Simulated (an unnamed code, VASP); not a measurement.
Two plane-wave programs on NaTa3O2

```xyz
6
Lattice="3.0502 0.0000 0.0000 0.0000 3.0502 0.0000 0.0000 0.0000 9.8523" Properties=species:S:1:pos:R:3 pbc="T T T"
Na    0.0000    0.0000    4.9262
Ta    0.0000    0.0000    0.0000
Ta    1.5251    1.5251    7.8401
Ta    1.5251    1.5251    2.0123
O     0.0000    0.0000    7.5130
O     0.0000    0.0000    2.3394
```

Alike in both runs: functional PBE; k mesh 5 × 5 × 2; occupations gaussian, width 0.2 eV; no spin polarisation.

The unnamed code relaxed the structure, and its values are those at the end. VASP's run is a single point on that final structure, the one shown.

```csv
,VASP,unnamed code
version,VASP 6.6.1,unnamed code
potentials or method,"VASP PAW PBE potentials, release 64 (Na_pv, Ta_pv, O)","scalar-relativistic, plane waves, PAW"
plane-wave cutoff (eV),600,420
valence electrons in the cell,52,60
```

```tsv
	VASP	unnamed code	unnamed code less VASP
gap on the k mesh at the Fermi level (eV)	none	none	-
pressure (GPa)	0.1	-0.1	-0.22
rms of the force components (eV/Å)	0.007	0.002	-0.0051
```

A gap of «none» marks a metal or a gap that the smearing closes. The functional is the same, so the differences come from potentials, cutoffs and numerics. VASP's potentials hold 52 valence electrons a cell and the unnamed code's 60, so a difference there can come from the potentials and not from the codes.

The k mesh is coarse, so the values compare programs but aren't converged. Spin-orbit coupling is off throughout.

How long it took:

- unnamed code: 60 s of wall time on 1 thread of an Intel Xeon at 2.5 GHz (Skylake/Cascade Lake), started by `dft run input.yaml --threads 1 --pin off --max-ram 2560MiB --backend cpu --events-out ev --progress --plain --runs-dir out`.

Each time is that of a single run on a shared host, so it is rough. The unnamed code's time covers its whole relaxation, of 10 steps. The unnamed code was a development build. These times show the scale of the cost.
